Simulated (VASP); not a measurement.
# GeCl5 (F-43m) in VASP: notebook

Runs on GeCl5. Level: PBE. Tasks: single point, relaxation of cell and atoms.

All numbers are computed with VASP 6.6.1; they aren't measurements. Logs are shortened: lines on timing, memory, paths and dates and some standing lists are left out, and cuts for length are marked.

## (1) The cell of the first run

Symmetry: F-43m, No. 216, cubic system. The conventional cell has a = 8.112 Å, b = 8.112 Å, c = 8.112 Å, α = 90.00°, β = 90.00°, γ = 90.00°. Ge (site symmetry -43m) has 16 Cl at 3.36 to 3.51 Å within 4.4 Å. Within 4.4 Å of Cl (site symmetry -43m) lie 12 Cl at 3.36 Å and 4 Ge at 3.51 Å. Within 3.8 Å of Cl (site symmetry 3m) lie 9 Cl at 2.87 to 3.36 Å and 3 Ge at 3.36 Å.

The cell was generated, and may not be a known phase.

## (2) Single point, PBE

INCAR reads:

```
SYSTEM = GeCl5
PREC = Accurate ; ENCUT = 520
EDIFF = 1E-6 ; ISMEAR = 0
SIGMA = 0.1 ; LREAL = .False.
LASPH = .True. ; NELM = 60
ALGO = Normal ; ISIF = 2
LWAVE = .False. ; LCHARG = .False.
GGA = PE ; NBANDS = 34
```

KPOINTS reads:

```
regular mesh
0
Gamma
  8 8 8
  0 0 0
```

POSCAR reads:

```
GeCl5
1.0
    0.0000000000      4.0561476930      4.0561476930
    4.0561476930      0.0000000000      4.0561476930
    4.0561476930      4.0561476930      0.0000000000
Ge Cl
1 5
Direct
    0.0000000000      0.0000000000      0.0000000000
    0.2500000000      0.2500000000      0.2500000000
    0.6249520413      0.6249520413      0.6249520413
    0.1251438761      0.6249520413      0.6249520413
    0.6249520413      0.6249520413      0.1251438761
    0.6249520413      0.1251438761      0.6249520413
```

Potentials or basis: VASP PAW PBE potentials, release 64 (Ge_d, Cl).

Command:

```sh
cat potpaw_PBE.64/Ge_d/POTCAR potpaw_PBE.64/Cl/POTCAR > POTCAR
mpirun -np 1 vasp_std > vasp.out
```

OUTCAR:

```text
SYSTEM = GeCl5
   PREC = Accurate
   ENCUT = 520
   EDIFF = 1E-6
   ISMEAR = 0
   LREAL = .False.
   LASPH = .True.
   NELM = 60
   ISIF = 2
   GGA = PE

 ion  position               nearest neighbor table
   1  0.000  0.000  0.000-
   2  0.250  0.250  0.250-
   3  0.625  0.625  0.625-
   4  0.125  0.625  0.625-
   5  0.625  0.625  0.125-
   6  0.625  0.125  0.625-

  LATTYP: Found a face centered cubic cell.
 ALAT       =     8.1122953860

  Lattice vectors:

 A1 = (   0.0000000000,   4.0561476930,   4.0561476930)
 A2 = (   4.0561476930,   0.0000000000,   4.0561476930)
 A3 = (   4.0561476930,   4.0561476930,   0.0000000000)

Analysis of symmetry for initial positions (statically):
=====================================================================
 Subroutine PRICEL returns:
 Original cell was already a primitive cell.

 Routine SETGRP: Setting up the symmetry group for a
 face centered cubic supercell.

 Subroutine GETGRP returns: Found 24 space group operations
 (whereof 24 operations were pure point group operations)
 out of a pool of 48 trial point group operations.

The static configuration has the point symmetry T_d .

Analysis of symmetry for dynamics (positions and initial velocities):
=====================================================================
 Subroutine PRICEL returns:
 Original cell was already a primitive cell.

 Routine SETGRP: Setting up the symmetry group for a
 face centered cubic supercell.

 Subroutine GETGRP returns: Found 24 space group operations
 (whereof 24 operations were pure point group operations)
 out of a pool of 48 trial point group operations.

The dynamic configuration has the point symmetry T_d .

 Subroutine INISYM returns: Found 24 space group operations
 (whereof 24 operations are pure point group operations),
 and found     1 'primitive' translations

----------------------------------------------------------------------------------------

                                     Primitive cell

  volume of cell :     133.4662

  direct lattice vectors                    reciprocal lattice vectors
     0.000000000  4.056147693  4.056147693    -0.123269673  0.123269673  0.123269673
     4.056147693  0.000000000  4.056147693     0.123269673 -0.123269673  0.123269673
     4.056147693  4.056147693  0.000000000     0.123269673  0.123269673 -0.123269673

  length of vectors
     5.736259078  5.736259078  5.736259078     0.213509337  0.213509337  0.213509337

  position of ions in fractional coordinates (direct lattice)
     0.000000000  0.000000000  0.000000000
     0.250000000  0.250000000  0.250000000
     0.624952041  0.624952041  0.624952041
     0.125143876  0.624952041  0.624952041
     0.624952041  0.624952041  0.125143876
     0.624952041  0.125143876  0.624952041

  ion indices of the primitive-cell ions
   primitive index   ion index
                 1           1
                 2           2
                 3           3
                 4           4
                 5           5
                 6           6

----------------------------------------------------------------------------------------

 KPOINTS: regular mesh

Automatic generation of k-mesh.
 Grid dimensions read from file:
 generate k-points for:    8    8    8

 Generating k-lattice:

  Cartesian coordinates                     Fractional coordinates (reciprocal lattice)
    -0.015408709  0.015408709  0.015408709     0.125000000  0.000000000  0.000000000
     0.015408709 -0.015408709  0.015408709     0.000000000  0.125000000  0.000000000
     0.015408709  0.015408709 -0.015408709     0.000000000  0.000000000  0.125000000

  Length of vectors
     0.026688667  0.026688667  0.026688667

  Shift w.r.t. Gamma in fractional coordinates (k-lattice)
     0.000000000  0.000000000  0.000000000

 Subroutine IBZKPT returns following result:
 ===========================================

 Found     29 irreducible k-points:

 Following reciprocal coordinates:
            Coordinates               Weight
  0.000000  0.000000  0.000000      1.000000
  0.125000  0.000000  0.000000      8.000000
  0.250000  0.000000  0.000000      8.000000
  0.375000  0.000000  0.000000      8.000000
  0.500000  0.000000  0.000000      4.000000
  0.125000  0.125000  0.000000      6.000000
[... 16 lines left out ...]
  0.500000  0.250000  0.125000     48.000000
 -0.375000  0.250000  0.125000     24.000000
 [... further k-points ...]
   k-points           NKPTS =     29   k-points in BZ     NKDIM =     29   number of bands    NBANDS=     34
   number of dos      NEDOS =    301   number of ions     NIONS =      6
   total plane-waves  NPLWV = 110592
   dimension x,y,z NGX =    48 NGY =   48 NGZ =   48
   dimension x,y,z NGXF=    96 NGYF=   96 NGZF=   96
   ions per type =               1   5
   NGX,Y,Z   is equivalent  to a cutoff of  13.91, 13.91, 13.91 a.u.
   NGXF,Y,Z  is equivalent  to a cutoff of  27.82, 27.82, 27.82 a.u.
 SYSTEM =  GeCl5
   PREC   = accura    normal or accurate (medium, high low for compatibility)
   ISTART =      0    job   : 0-new  1-cont  2-samecut
   ICHARG =      2    charge: 1-file 2-atom 10-const
   ISPIN  =      1    spin polarized calculation?
   LNONCOLLINEAR =      F non collinear calculations
   LSORBIT =      F    spin-orbit coupling
   LASPH  =      T    aspherical Exc in radial PAW
   ENCUT  =  520.0 eV  38.22 Ry    6.18 a.u.  10.67 10.67 10.67*2*pi/ulx,y,z
   NELM   =     60;   NELMIN=  2; NELMDL= -5     # of ELM steps
   EDIFF  = 0.1E-05   stopping-criterion for ELM
   LREAL  =      F    real-space projection
   EDIFFG = 0.1E-04   stopping-criterion for IOM
   NSW    =      0    number of steps for IOM
   IBRION =     -1    ionic relax: 0-MD 1-quasi-New 2-CG
   NFREE  =      0    steps in history (QN), initial steepest desc. (CG)
   ISIF   =      2    stress and relaxation
   ISYM   =      2    0-nonsym 1-usesym 2-fastsym
   POTIM  = 0.5000    time-step for ionic-motion
   TEBEG  =    0.0;   TEEND  =   0.0 temperature during run
   PSTRESS=    0.0 pullay stress
   NELECT =      49.0000    total number of electrons
   NUPDOWN=      -1.0000    fix difference up-down
   EMIN   =  10.00;   EMAX   =-10.00  energy-range for DOS
   EFERMI =   0.00;   METHOD = LEGACY
   ISMEAR =     0;   SIGMA  =   0.10  broadening in eV -4-tet -1-fermi 0-gaus
   EFERMI_NEDOS =   21; number of points for ismear=-14 and -15
   IALGO  =     38    algorithm
   IMIX   =      4    mixing-type and parameters
     AMIX     =   0.40;   BMIX     =  1.00
     AMIX_MAG =   1.60;   BMIX_MAG =  1.00
  volume/ion in A,a.u.               =      22.24       150.11
  Fermi-wavevector in a.u.,A,eV,Ry     =   1.172240  2.215212 18.696391  1.374146
  Thomas-Fermi vector in A             =   2.308671
   LORBIT       =      0    0 simple, 1 ext, 2 COOP (PROOUT), +10 PAW based schemes
   GGA     = PE    functional components
   LHFCALC =     F    Hartree Fock is set to
   AEXX    =    0.0000 exact exchange contribution
   IVDW    =     0    specifies the selected vdW correction
   LEPSILON=     F    determine dielectric tensor
   LRPA    =     F    only Hartree local field effects (RPA)
 non-spin polarized calculation
 Gauss-broadening in eV      SIGMA  =   0.10
  energy-cutoff  :      520.00
  volume of cell :      133.47
 maximum number of plane-waves:      3647
 NGX is ok and might be reduce to    48

 number of electron      49.0000001 magnetization

 Free energy of the ion-electron system (eV)
  ---------------------------------------------------
  ext. energy  EPLUGINS =         0.00000000
  ---------------------------------------------------
  free energy    TOTEN  =       -10.73562378 eV

  energy without entropy =      -10.70311289  energy(sigma->0) =      -10.71936833

 E-fermi :   2.5080     XC(G=0):  -9.4768

 val. band max:        2.4776878603   @ k =  -0.3750   0.2500   0.1250
 cond. band min:       2.5192520846   @ k =   0.1250   0.0000   0.0000
 fundamental gap:      0.0415642242
 Fermi energy:         2.5080393586

 k-point     1 :       0.0000    0.0000    0.0000
  band No.  band energies     occupation
      1     -23.7221      2.00000
      2     -23.7221      2.00000
      3     -23.7217      2.00000
      4     -23.7217      2.00000
      5     -23.7217      2.00000
      6     -13.3278      2.00000
[... 26 lines left out ...]
     33      11.6344      0.00000
     34      13.1075      0.00000

 k-point     2 :       0.1250    0.0000    0.0000
  band No.  band energies     occupation
      1     -23.7221      2.00000
      2     -23.7221      2.00000
      3     -23.7217      2.00000
      4     -23.7217      2.00000
      5     -23.7217      2.00000
      6     -13.2786      2.00000
[... 26 lines left out ...]
     33      11.8668      0.00000
     34      13.1625      0.00000

 k-point     3 :       0.2500    0.0000    0.0000
  band No.  band energies     occupation
      1     -23.7221      2.00000
      2     -23.7221      2.00000
      3     -23.7217      2.00000
      4     -23.7216      2.00000
      5     -23.7216      2.00000
      6     -13.1408      2.00000
[... 26 lines left out ...]
     33      12.1161      0.00000
     34      12.7228      0.00000
[... 704 lines left out ...]
 k-point    23 :       0.5000    0.2500    0.1250
  band No.  band energies     occupation
      1     -23.7222      2.00000
      2     -23.7221      2.00000
      3     -23.7217      2.00000
      4     -23.7216      2.00000
      5     -23.7216      2.00000
      6     -12.8333      2.00000
[... 26 lines left out ...]
     33      12.3040      0.00000
     34      12.7638      0.00000

 k-point    24 :      -0.3750    0.2500    0.1250
  band No.  band energies     occupation
      1     -23.7222      2.00000
      2     -23.7221      2.00000
      3     -23.7217      2.00000
      4     -23.7216      2.00000
      5     -23.7216      2.00000
      6     -12.7209      2.00000
[... 26 lines left out ...]
     33      12.2534      0.00000
     34      12.5605      0.00000

 [... further k-points ...]

------------------------ aborting loop because EDIFF is reached ----------------------------------------

  FORCE on cell =-STRESS in cart. coord.  units (eV):
  Direction    XX          YY          ZZ          XY          YZ          ZX
  --------------------------------------------------------------------------------------
  -------------------------------------------------------------------------------------
  Total       -0.0584824     -0.0584824     -0.0584824      0.0000000      0.0000000     -0.0000000
  in kB       -0.7020441     -0.7020441     -0.7020441      0.0000000      0.0000000     -0.0000000
  external PRESSURE =      -0.7020441 kB  Pullay stress =       0.0000000 kB

 VOLUME and BASIS-vectors are now :
 -----------------------------------------------------------------------------
  energy-cutoff  :      520.00
  volume of cell :      133.47
      direct lattice vectors                 reciprocal lattice vectors
     0.000000000  4.056147693  4.056147693    -0.123269673  0.123269673  0.123269673
     4.056147693  0.000000000  4.056147693     0.123269673 -0.123269673  0.123269673
     4.056147693  4.056147693  0.000000000     0.123269673  0.123269673 -0.123269673

 POSITION                                       TOTAL-FORCE (eV/Angst)
 -----------------------------------------------------------------------------------
      0.00000      0.00000      0.00000         0.000000      0.000000      0.000000
      2.02807      2.02807      2.02807         0.000000      0.000000      0.000000
      5.06980      5.06980      5.06980         0.007962      0.007962      0.007962
      5.06980      3.04250      3.04250         0.007962     -0.007962     -0.007962
      3.04250      3.04250      5.06980        -0.007962     -0.007962      0.007962
      3.04250      5.06980      3.04250        -0.007962      0.007962     -0.007962
 -----------------------------------------------------------------------------------
    total drift:                                0.000000      0.000000      0.000000

  FREE ENERGIE OF THE ION-ELECTRON SYSTEM (eV)
  ---------------------------------------------------
  free  energy   TOTEN  =       -10.7356237761 eV

  energy  without entropy=      -10.7031128853  energy(sigma->0) =      -10.71936833
```

It took 2.2 min on 1 thread of AMD EPYC 9R45 (Zen 5), shared host; peak memory 0.34 GiB.

Results:

```
Free energy            : -10.7356 eV
Pressure               : -0.1 GPa
Largest force          : 0.014 eV/Å
Band gap on the k mesh : zero (an odd number of electrons rules out a gap without spin polarisation)
```

Forces in eV/Å, atoms in the order of the input:
```
Ge   0.000  0.000  0.000
Cl   0.000  0.000  0.000
Cl   0.008  0.008  0.008
Cl   0.008 -0.008 -0.008
Cl  -0.008 -0.008  0.008
Cl  -0.008  0.008 -0.008
```

Caveat: an odd number of electrons without spin polarisation forces a metal; a magnetic or distorted state may lie lower.

## (3) Relaxation of cell and atoms, PBE

This run uses another cell than the first one, of 30.43 Å³/atom.

INCAR reads:

```
PREC = Accurate
ENCUT = 600
EDIFF = 1E-7
ISMEAR = 0
SIGMA = 0.1
LREAL = F
LASPH = T
NELM = 80
ALGO = Normal
ISIF = 3
LWAVE = F
LCHARG = F
GGA = PE
IBRION = 2
NSW = 90
EDIFFG = -0.04
```

KPOINTS reads:

```
Automatic mesh
0
Gamma
  4 4 4
```

POSCAR reads:

```
GeCl5
1.0
    0.0000000000      4.5028345400      4.5028345400
    4.5028345400      0.0000000000      4.5028345400
    4.5028345400      4.5028345400      0.0000000000
Ge Cl
1 5
Direct
    0.0000000000      0.0000000000      0.0000000000
    0.7500000000      0.7500000000      0.7500000000
    0.3750000000      0.3750000000      0.8750000000
    0.3750000000      0.8750000000      0.3750000000
    0.8750000000      0.3750000000      0.3750000000
    0.3750000000      0.3750000000      0.3750000000
```

Potentials or basis: VASP PAW PBE potentials, release 64 (Ge_d, Cl).

Command:

```sh
cat potpaw_PBE.64/Ge_d/POTCAR potpaw_PBE.64/Cl/POTCAR > POTCAR
mpirun -np 1 vasp_std > vasp.out
```

It took 4.2 min on 1 thread of AMD EPYC 9R45 (Zen 5), shared host; peak memory 0.4 GiB.

Results (log left out):

| Quantity | Value |
| --- | --- |
| Free energy | -10.8020 eV |
| Relaxed volume | 22.18 Å³/atom |
| Relaxed cell | a = 5.731 Å, b = 5.731 Å, c = 5.731 Å, α = 60.00°, β = 60.00°, γ = 60.00° |
| Space group after relaxing (to 0.1 Å) | F-43m (No. 216) |
| Energy gained by relaxing | 180.7 meV/atom |
| Ionic steps | 5 |
| Pressure after relaxing | 0.0 GPa |
| Band gap on the k mesh | zero (an odd number of electrons rules out a gap without spin polarisation) |

The path:
```csv
step,energy change (eV),largest force (eV/Å),pressure (GPa),volume (Å³)
1,0.0000,0.0664,-5.04,182.59
2,-0.7025,0.0375,-4.02,158.47
3,-1.0658,0.0170,-1.17,137.84
4,-1.0818,0.0445,0.46,131.32
5,-1.0841,0.0362,-0.04,133.10
```

Final structure:
```cif
data_structure
_symmetry_space_group_name_H-M 'P 1'
_symmetry_Int_Tables_number 1
_cell_length_a 5.7310
_cell_length_b 5.7310
_cell_length_c 5.7310
_cell_angle_alpha 60.000
_cell_angle_beta 60.000
_cell_angle_gamma 60.000
_cell_volume 133.10
loop_
_atom_site_label
_atom_site_type_symbol
_atom_site_fract_x
_atom_site_fract_y
_atom_site_fract_z
_atom_site_occupancy
Ge1 Ge 0.00000 0.00000 0.00000 1
Cl1 Cl 0.75000 0.75000 0.75000 1
Cl2 Cl 0.37454 0.37454 0.87638 1
Cl3 Cl 0.37454 0.87638 0.37454 1
Cl4 Cl 0.87638 0.37454 0.37454 1
Cl5 Cl 0.37454 0.37454 0.37454 1
```

Levels at points of the mesh, in eV from the Fermi level:
```csv
k point,band 21,band 22,band 23,band 24,band 25,band 26,band 27,band 28
"(0.00, 0.00, 0.00)",-0.11,-0.11,-0.11,0.38,0.38,0.38,2.27,2.27
"(0.50, 0.00, 0.00)",-1.02,-0.40,-0.40,-0.10,0.49,0.49,1.65,2.25
"(0.50, 0.50, 0.00)",-1.79,-0.57,-0.37,-0.37,0.34,0.34,1.64,2.04
```

Caveat: the volume moved by over 15 % at a fixed basis, so the end points are rough; an odd number of electrons without spin polarisation forces a metal; a magnetic or distorted state may lie lower.

(Continued in part 2 of 2.)

The gap in the log of VASP goes by the Fermi energy; the results here count the filled bands.